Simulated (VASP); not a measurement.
Input of a VASP 6.6.1 run:

INCAR

```
SYSTEM = Ti2Al
PREC = Accurate ; ENCUT = 550
EDIFF = 1E-6 ; ISMEAR = 0
SIGMA = 0.2 ; LREAL = .FALSE.
LASPH = .TRUE. ; NELM = 300
ALGO = All ; ISIF = 2
LWAVE = .FALSE. ; LCHARG = .FALSE.
GGA = PE ; NBANDS = 36
GGA_COMPAT = .FALSE. ; ISEARCH = 1
KPAR = 4
```

KPOINTS

```
Automatic mesh
0
G
  8 6 4
  0 0 0
```

POSCAR

```
Ti2Al
1.0
    0.0000186383      0.0004573105     -2.7224513561
    2.2775638210     -3.9450332550      0.0006357434
   -6.8297086808     -3.9433094394      0.0007030710
Ti Al
4 2
Direct
    0.4999621215      0.4998307768      0.8333544715
    0.4999413716      0.0000583561      0.3333509429
    0.5000379209     -0.0000510648      0.6666385553
    0.5000719426      0.5001626116      0.1666593498
    0.9999940090      0.5000059183      0.4999879655
    0.9999926345      0.9999934020      0.0000087149
```

Potentials or basis: VASP PAW PBE potentials, release 64 (Ti_sv, Al).

Command:

```bash
$ cat potpaw_PBE.64/Ti_sv/POTCAR potpaw_PBE.64/Al/POTCAR > POTCAR
$ mpirun -np 4 vasp_std > vasp.out
```

Problem. What does it give for the band gap on the k mesh?

Solution. Zero (bands 27 and 28 overlap by 0.90 eV).

Problem. Estimate the largest force.

Solution. 0.004 eV/Å.

Problem. Predict the pressure.

Solution. -0.1 GPa.

Forces in eV/Å, atoms in the order of the input:
```
Ti   0.004 -0.002  0.000
Ti  -0.002  0.000  0.000
Ti   0.000  0.000  0.000
Ti  -0.002  0.003  0.001
Al   0.000  0.000  0.000
Al   0.000  0.000  0.000
```

Cost: the PBE single point behind this (6 atoms in its input) took 6.6 min of wall time on 4 MPI ranks of AMD EPYC 7R13 (Zen 3). The host was shared, so the time is rough.
